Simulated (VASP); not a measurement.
# Rb2NaInAs2 (P1) in VASP: single point with PBEsol

Aim: the single point of Rb2NaInAs2 with PBEsol.

Everything below comes from runs of VASP 6.6.1. Logs are shortened: lines on timing, memory, paths and dates and some standing lists are left out, and cuts for length are marked.

### Step 1. The cell of the first run

The typed cell holds 12 atoms: a = 6.865 Å, b = 6.735 Å, c = 9.022 Å, α = 68.34°, β = 112.53°, γ = 89.68°.

### Step 2. Single point, PBEsol

INCAR reads:

```
PREC     = Accurate       # precision mode
ENCUT    = 520            # plane-wave cutoff, eV
EDIFF    = 1E-6           # SCF threshold, eV
ISMEAR   = -1             # smearing method
SIGMA    = 0.1            # smearing width, eV
LREAL    = F              # projectors in reciprocal space
LASPH    = T              # aspherical terms in the spheres
NELM     = 100            # most SCF steps
ALGO     = Fast           # electronic algorithm
ISIF     = 2              # what is computed and relaxed
LWAVE    = F              # write WAVECAR
LCHARG   = F              # write CHGCAR
GGA      = PS             # functional
NBANDS   = 60             # bands
```

KPOINTS reads:

```
Automatic mesh
0
Gamma
  3 3 3
```

POSCAR reads:

```
Rb2NaInAs2
1.0
    0.0190944900     -0.0195237300      6.8649250800
    6.7346519100     -0.0080256000      0.0190607900
    3.3487181900      7.6359066100     -3.4449351300
Na As In Rb
2 4 2 4
Direct
    0.1907900000      0.0659080000      0.9474040000
    0.7359970000      0.0287010000      0.9872540000
    0.5872310000      0.5792220000      0.2417620000
    0.3722440000      0.3977700000      0.7769570000
    0.8891420000      0.8196440000      0.7722310000
    0.0582710000      0.1709370000      0.1739520000
    0.7603680000      0.4712760000      0.0240470000
    0.2277480000      0.5164620000      0.0470550000
    0.8262000000      0.3951890000      0.6349370000
    0.1788500000      0.5176270000      0.4110820000
    0.6264290000      0.0872000000      0.3483950000
    0.3251310000      0.9330830000      0.6472160000
```

Potentials or basis: VASP PAW PBE potentials, release 64 (Na_pv, As, In_d, Rb_sv).

Run with:

```
$ cat potpaw_PBE.64/Na_pv/POTCAR potpaw_PBE.64/As/POTCAR potpaw_PBE.64/In_d/POTCAR potpaw_PBE.64/Rb_sv/POTCAR > POTCAR
$ mpirun -np 1 vasp_std > vasp.out
```

OUTCAR:

```text
PREC = Accurate
   ENCUT = 520
   EDIFF = 1E-6
   ISMEAR = -1
   LREAL = F
   LASPH = T
   NELM = 100
   ISIF = 2
   GGA = PS

 ion  position               nearest neighbor table
   1  0.191  0.066  0.947-   4 2.81   6 2.83   9 3.01  12 3.56  11 3.76
   2  0.736  0.029  0.987-   6 2.65   7 3.12   9 3.51  12 3.55  11 3.76  10 4.12
   3  0.587  0.579  0.242-   8 2.57   7 2.94   9 3.01  11 3.07  10 3.63  10 3.71  11 3.87
   4  0.372  0.398  0.777-   1 2.81  10 2.82   7 2.93   8 3.29  12 3.32   9 3.47  12 3.70   9 3.80

   5  0.889  0.820  0.772-   8 2.74   7 3.01  11 3.27   9 3.48   9 3.57  12 3.58  12 3.58
   6  0.058  0.171  0.174-   7 2.43   2 2.65   8 2.68   1 2.83  11 3.55  10 3.61  12 3.62  11 3.81
                            10 4.03   9 4.13
   7  0.760  0.471  0.024-   6 2.43   4 2.93   3 2.94   5 3.01   2 3.12   8 3.16  11 3.55  10 3.70
                             8 3.76  12 3.80   9 3.92
   8  0.228  0.516  0.047-   3 2.57   6 2.68   5 2.74   7 3.16   4 3.29  11 3.41  10 3.43   7 3.76
                            12 3.97   9 4.06
   9  0.826  0.395  0.635-   1 3.01   3 3.01   4 3.47   5 3.48   2 3.51   5 3.57  10 3.63  11 3.76
                             4 3.80   7 3.92  10 4.04   8 4.06   6 4.13  11 4.31  12 4.56  12 4.66
  10  0.179  0.518  0.411-   4 2.82   8 3.43   6 3.61   9 3.63  12 3.63   3 3.63   7 3.70   3 3.71
                            12 4.02   6 4.03   9 4.04   2 4.12  11 4.54  11 4.77  11 4.93  11 5.10
  11  0.626  0.087  0.348-   3 3.07   5 3.27   8 3.41   7 3.55   6 3.55   9 3.76   1 3.76   2 3.76
                             6 3.81  12 3.85   3 3.87   9 4.31  12 4.40  10 4.54  10 4.77  10 4.93
  12  0.325  0.933  0.647-   4 3.32   2 3.55   1 3.56   5 3.58   5 3.58   6 3.62  10 3.63   4 3.70
                             7 3.80  11 3.85   8 3.97  10 4.02  11 4.40   9 4.56   9 4.66   9 5.00

  LATTYP: Found a triclinic cell.
 ALAT       =    13.1062565702
 B/A-ratio  =     0.5138525733
 C/A-ratio  =     1.5617913725
 COS(alpha) =     0.0019865517
 COS(beta)  =     0.6078756331
 COS(gamma) =     0.7708595897

  Lattice vectors:

 A1 = ( -10.1024645900,  -7.6083572800,  -3.4390507400)
 A2 = (  -6.7346519100,   0.0080256000,  -0.0190607900)
 A3 = (  -0.0200679400, -15.2212676300, -13.6858441900)

Analysis of symmetry for initial positions (statically):
=====================================================================
 Subroutine PRICEL returns:
 Original cell was already a primitive cell.

 Routine SETGRP: Setting up the symmetry group for a
 triclinic supercell.

 Subroutine GETGRP returns: Found  1 space group operations
 (whereof  1 operations were pure point group operations)
 out of a pool of  2 trial point group operations.

The static configuration has the point symmetry C_1 .

Analysis of symmetry for dynamics (positions and initial velocities):
=====================================================================
 Subroutine PRICEL returns:
 Original cell was already a primitive cell.

 Routine SETGRP: Setting up the symmetry group for a
 triclinic supercell.

 Subroutine GETGRP returns: Found  1 space group operations
 (whereof  1 operations were pure point group operations)
 out of a pool of  2 trial point group operations.

The dynamic configuration has the point symmetry C_1 .

 Subroutine INISYM returns: Found  1 space group operations
 (whereof  1 operations are pure point group operations),
 and found     1 'primitive' translations

----------------------------------------------------------------------------------------

                                     Primitive cell

  volume of cell :     352.7580

  direct lattice vectors                    reciprocal lattice vectors
     0.019094490 -0.019523730  6.864925080    -0.000334220  0.065949654  0.145856503
     6.734651910 -0.008025600  0.019060790     0.148409585 -0.065354942 -0.000598663
     3.348718190  7.635906610 -3.444935130     0.000155129  0.131060151  0.000372301

  length of vectors
     6.864979398  6.734683665  9.021560914     0.160073696  0.162163596  0.131060771

  position of ions in fractional coordinates (direct lattice)
     0.190790000  0.065908000  0.947404000
     0.735997000  0.028701000  0.987254000
     0.587231000  0.579222000  0.241762000
     0.372244000  0.397770000  0.776957000
[... 37 lines left out ...]
     0.000051710  0.043686717  0.000124100     0.000000000  0.000000000  0.333333333

  Length of vectors
     0.053357899  0.054054532  0.043686924

  Shift w.r.t. Gamma in fractional coordinates (k-lattice)
     0.000000000  0.000000000  0.000000000

 Subroutine IBZKPT returns following result:
 ===========================================

 Found     14 irreducible k-points:

 Following reciprocal coordinates:
            Coordinates               Weight
  0.000000  0.000000  0.000000      1.000000
  0.333333  0.000000  0.000000      2.000000
  0.000000  0.333333  0.000000      2.000000
  0.333333  0.333333  0.000000      2.000000
 -0.333333  0.333333 -0.000000      2.000000
  0.000000 -0.000000  0.333333      2.000000
  0.333333  0.000000  0.333333      2.000000
 -0.333333  0.000000  0.333333      2.000000
  0.000000  0.333333  0.333333      2.000000
  0.333333  0.333333  0.333333      2.000000
 -0.333333  0.333333  0.333333      2.000000
  0.000000 -0.333333  0.333333      2.000000
  0.333333 -0.333333  0.333333      2.000000
 -0.333333 -0.333333  0.333333      2.000000
   k-points           NKPTS =     14   k-points in BZ     NKDIM =     14   number of bands    NBANDS=     60
   number of dos      NEDOS =    301   number of ions     NIONS =     12
   total plane-waves  NPLWV = 189000
   dimension x,y,z NGX =    54 NGY =   50 NGZ =   70
   dimension x,y,z NGXF=   108 NGYF=  100 NGZF=  140
   ions per type =               2   4   2   4
   NGX,Y,Z   is equivalent  to a cutoff of  13.08, 12.34, 12.90 a.u.
   NGXF,Y,Z  is equivalent  to a cutoff of  26.15, 24.69, 25.80 a.u.
 SYSTEM =  unknown system
   PREC   = accura    normal or accurate (medium, high low for compatibility)
   ISTART =      0    job   : 0-new  1-cont  2-samecut
   ICHARG =      2    charge: 1-file 2-atom 10-const
   ISPIN  =      1    spin polarized calculation?
   LNONCOLLINEAR =      F non collinear calculations
   LSORBIT =      F    spin-orbit coupling
   LASPH  =      T    aspherical Exc in radial PAW
   ENCUT  =  520.0 eV  38.22 Ry    6.18 a.u.  12.76 12.52 16.77*2*pi/ulx,y,z
   NELM   =    100;   NELMIN=  2; NELMDL= -5     # of ELM steps
   EDIFF  = 0.1E-05   stopping-criterion for ELM
   LREAL  =      F    real-space projection
   EDIFFG = 0.1E-04   stopping-criterion for IOM
   NSW    =      0    number of steps for IOM
   IBRION =     -1    ionic relax: 0-MD 1-quasi-New 2-CG
   NFREE  =      0    steps in history (QN), initial steepest desc. (CG)
   ISIF   =      2    stress and relaxation
   ISYM   =      2    0-nonsym 1-usesym 2-fastsym
   POTIM  = 0.5000    time-step for ionic-motion
   TEBEG  =    0.0;   TEEND  =   0.0 temperature during run
   PSTRESS=    0.0 pullay stress
   NELECT =      96.0000    total number of electrons
   NUPDOWN=      -1.0000    fix difference up-down
   EMIN   =  10.00;   EMAX   =-10.00  energy-range for DOS
   EFERMI =   0.00;   METHOD = LEGACY
   ISMEAR =    -1;   SIGMA  =   0.10  broadening in eV -4-tet -1-fermi 0-gaus
   EFERMI_NEDOS =   21; number of points for ismear=-14 and -15
   IALGO  =     68    algorithm
   IMIX   =      4    mixing-type and parameters
     AMIX     =   0.40;   BMIX     =  1.00
     AMIX_MAG =   1.60;   BMIX_MAG =  1.00
  volume/ion in A,a.u.               =      29.40       198.38
  Fermi-wavevector in a.u.,A,eV,Ry     =   1.060896  2.004803 15.313371  1.125501
  Thomas-Fermi vector in A             =   2.196293
   LORBIT       =      0    0 simple, 1 ext, 2 COOP (PROOUT), +10 PAW based schemes
   GGA     = PS    functional components
   LHFCALC =     F    Hartree Fock is set to
   AEXX    =    0.0000 exact exchange contribution
   IVDW    =     0    specifies the selected vdW correction
   LEPSILON=     F    determine dielectric tensor
   LRPA    =     F    only Hartree local field effects (RPA)
 non-spin polarized calculation
 RMM-DIIS sequential band-by-band and
  energy-cutoff  :      520.00
  volume of cell :      352.76
 maximum number of plane-waves:      9513
 NGX is ok and might be reduce to    54
   NGX = 25   NGY = 25   NGZ = 33

 number of electron      96.0000000 magnetization

 Free energy of the ion-electron system (eV)
  ---------------------------------------------------
  ext. energy  EPLUGINS =         0.00000000
  ---------------------------------------------------
  free energy    TOTEN  =       -36.54021668 eV

  energy without entropy =      -36.52987935  energy(sigma->0) =      -36.53504801

 E-fermi :   2.9001     XC(G=0):  -8.6404

 val. band max:        2.5552266628   @ k =   0.0000  -0.0000   0.3333
 cond. band min:       3.0832924646   @ k =   0.0000   0.0000   0.0000
 fundamental gap:      0.5280658018
 Fermi energy:         2.9001402833

 k-point     1 :       0.0000    0.0000    0.0000
  band No.  band energies     occupation
      1     -24.8528      2.00000
      2     -24.6611      2.00000
      3     -24.6307      2.00000
      4     -24.5721      2.00000
      5     -21.1157      2.00000
      6     -21.1038      2.00000
[... 871 lines left out ...]
     59       6.6473      0.00000
     60       6.9710      0.00000

------------------------ aborting loop because EDIFF is reached ----------------------------------------

  FORCE on cell =-STRESS in cart. coord.  units (eV):
  Direction    XX          YY          ZZ          XY          YZ          ZX
  --------------------------------------------------------------------------------------
  -------------------------------------------------------------------------------------
  Total        6.0472703      8.4449698      2.3853927     -0.7317431      3.2315883     -1.1257072
  in kB       27.4658531     38.3558674     10.8341189     -3.3234743     14.6774205     -5.1128040
  external PRESSURE =      25.5519465 kB  Pullay stress =       0.0000000 kB

 VOLUME and BASIS-vectors are now :
 -----------------------------------------------------------------------------
  energy-cutoff  :      520.00
  volume of cell :      352.76
      direct lattice vectors                 reciprocal lattice vectors
     0.019094490 -0.019523730  6.864925080    -0.000334220  0.065949654  0.145856503
     6.734651910 -0.008025600  0.019060790     0.148409585 -0.065354942 -0.000598663
     3.348718190  7.635906610 -3.444935130     0.000155129  0.131060151  0.000372301

 POSITION                                       TOTAL-FORCE (eV/Angst)
 -----------------------------------------------------------------------------------
      3.62010      7.23003     -1.95273        -0.489083      0.466427      0.291137
      3.51338      7.52398      1.65209        -0.872242     -0.274909     -0.522773
      4.72166      1.82996      3.20948         0.880589     -1.193661      0.633662
      5.28776      5.92231     -0.11356         0.560572      2.228217      0.494304
      8.12298      5.87275      3.45923        -0.123667      1.223496     -0.358441
      1.73483      1.32577     -0.19597        -0.474849      1.645850      1.292931
      3.26893      0.16499      5.14601         1.425996     -1.764184     -1.964381
      3.64011      0.35072      1.41122        -0.256756     -1.677608      0.400610
      4.80346      4.82902      3.49202         0.531757      0.740430     -0.248165
      4.86605      3.13134     -0.17849         0.161295     -1.621203     -0.064725
      1.76590      2.64738      3.10185        -1.121765      0.098188      0.114646
      8.45754      4.92824      0.02017        -0.221847      0.128958     -0.068804
 -----------------------------------------------------------------------------------
    total drift:                               -0.000290      0.005597      0.000460

  FREE ENERGIE OF THE ION-ELECTRON SYSTEM (eV)
  ---------------------------------------------------
  free  energy   TOTEN  =       -36.5402166764 eV

  energy  without entropy=      -36.5298793515  energy(sigma->0) =      -36.53504801
```

It took 21 min on 1 thread of Intel Xeon Platinum 8259CL at 2.50GHz (Skylake/Cascade Lake), shared host; peak memory 0.62 GiB.

What came out:

| Quantity | Value |
| --- | --- |
| Free energy | -36.5402 eV |
| Pressure | 2.6 GPa |
| Largest force | 3.001 eV/Å |
| Band gap on the k mesh | 0.53 eV (least direct gap 0.58 eV) |

Forces in eV/Å, atoms in the order of the input:
```
Na  -0.489  0.466  0.291
Na  -0.872 -0.275 -0.523
As   0.881 -1.194  0.634
As   0.561  2.228  0.494
As  -0.124  1.223 -0.358
As  -0.475  1.646  1.293
In   1.426 -1.764 -1.964
In  -0.257 -1.678  0.401
Rb   0.532  0.740 -0.248
Rb   0.161 -1.621 -0.065
Rb  -1.122  0.098  0.115
Rb  -0.222  0.129 -0.069
```

Levels at points of the mesh, in eV from the valence-band top:
| k point | band 44 | band 45 | band 46 | band 47 | band 48 | band 49 | band 50 | band 51 | band 52 | band 53 |
| --- | --- | --- | --- | --- | --- | --- | --- | --- | --- | --- |
| (0.00, 0.00, 0.00) | -1.21 | -0.53 | -0.41 | -0.26 | -0.05 | 0.53 | 1.18 | 1.91 | 2.33 | 2.83 |

Caveat: the PAW data sets were made with another functional, which shifts forces and pressure a little; spin-orbit coupling is left out, which moves the levels of the heavy elements; an odd mesh through Γ misses points on the zone boundary, where band edges can lie.
